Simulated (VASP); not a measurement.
Set up this calculation in VASP 6.6.1, as the native input.

* Task: single point
* Functional: LDA
* Potentials or basis: VASP PAW LDA potentials, release 64 (Li_sv)
* Cutoff: 520 eV
* k mesh: 22 × 22 × 22
* Occupations: gaussian, width 0.15 eV
* Spin: no spin polarisation
* Dipole correction: no
* Further INCAR settings: ALGO = Fast; EDIFF = 1e-07; NBANDS = 8

The structure of Li lies in POSCAR:

```
Li
1.0
   -1.5370255138      1.7566005872      1.7566005872
    1.7566005872     -1.5370255138      1.7566005872
    1.7566005872      1.7566005872     -1.5370255138
Li
1
Direct
    0.0000000000      0.0000000000      0.0000000000
```

This cell differs from its parent crystal: ratio of the length along [111] to the lengths across it x 1.2, volume and fractional coordinates fixed.

The input as run:

INCAR

```
ALGO = Fast
EDIFF = 1E-7
ENCUT = 520
ISIF = 2
ISMEAR = 0
LASPH = True
LCHARG = False
LREAL = False
LWAVE = False
NBANDS = 8
NELM = 100
PREC = Accurate
SIGMA = 0.15
```

KPOINTS

```
k-points
0
Gamma
  22 22 22
```

Potentials or basis: VASP PAW LDA potentials, release 64 (Li_sv).

Run with:

```sh
$ cat potpaw_LDA.64/Li_sv/POTCAR > POTCAR
$ mpirun -np 1 vasp_std > vasp.out
```

Results of the run:

```
Band gap on the k mesh : zero (an odd number of electrons rules out a gap without spin polarisation)
```

Wall time 56 s on 1 thread of Intel(R) Xeon(R) 6975P-C (Granite Rapids), with other jobs on the host, peak memory 0.23 GiB.
